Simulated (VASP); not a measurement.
Here is a VASP 6.6.1 calculation.

File POSCAR:

```
AlN
1.0
    3.1044682631      0.0000000000      0.0000000000
   -1.5522341316      2.6885483811      0.0000000000
    0.0000000000      0.0000000000     28.0000000000
Al N
1 1
Direct
    0.3333333333      0.6666666667      0.5000000000
    0.6666666667      0.3333333333      0.5000000000
```

File INCAR.step1:

```
SYSTEM = AlN
  PREC = Accurate
  ENCUT = 580
  ISMEAR = 0
  SIGMA = 0.02
  LREAL = .False.
  LASPH = .True.
  NELM = 120
  LDIPOL = .True.
  IDIPOL = 3
  DIPOL = 0.5 0.5 0.500
  NBANDS = 11
  GGA = PE
  ALGO = Normal
  EDIFF = 1E-5
  LWAVE = .True.
  LCHARG = .False.
  GGA_COMPAT = .False.
  NELMDL = -8
```

INCAR.step2

```
SYSTEM = AlN
  PREC = Accurate
  ENCUT = 580
  EDIFF = 1E-6
  ISMEAR = 0
  SIGMA = 0.02
  LREAL = .False.
  LASPH = .True.
  NELM = 120
  ALGO = Normal
  ISIF = 2
  LWAVE = .False.
  LCHARG = .True.
  LDIPOL = .True.
  IDIPOL = 3
  DIPOL = 0.5 0.5 0.500
  METAGGA = R2SCAN
  LMIXTAU = .True.
  LELF = .True.
  LVHAR = .True.
  LVACPOTAV = .True.
  NBANDS = 11
  ISTART = 1
  GGA_COMPAT = .False.
```

The input KPOINTS:

```
Automatic mesh
0
Gamma
  9 9 1
  0 0 0
```

Potentials or basis: VASP PAW PBE potentials, release 64 (Al, N).

Run with:

```bash
$ cat potpaw_PBE.64/Al/POTCAR potpaw_PBE.64/N/POTCAR > POTCAR
$ cp INCAR.step1 INCAR
$ mpirun -np 1 vasp_std > vasp.out
$ cp INCAR.step2 INCAR
$ mpirun -np 1 vasp_std > vasp.out
```

Question: Estimate the band gap on the k mesh.

Answer: 3.47 eV (least direct gap 4.17 eV).

Run time: the r2SCAN single point behind this (2 atoms in its input) took 3 min of wall time on one MPI rank of Intel Xeon 8481C. The host was shared with other jobs, which can slow a run.
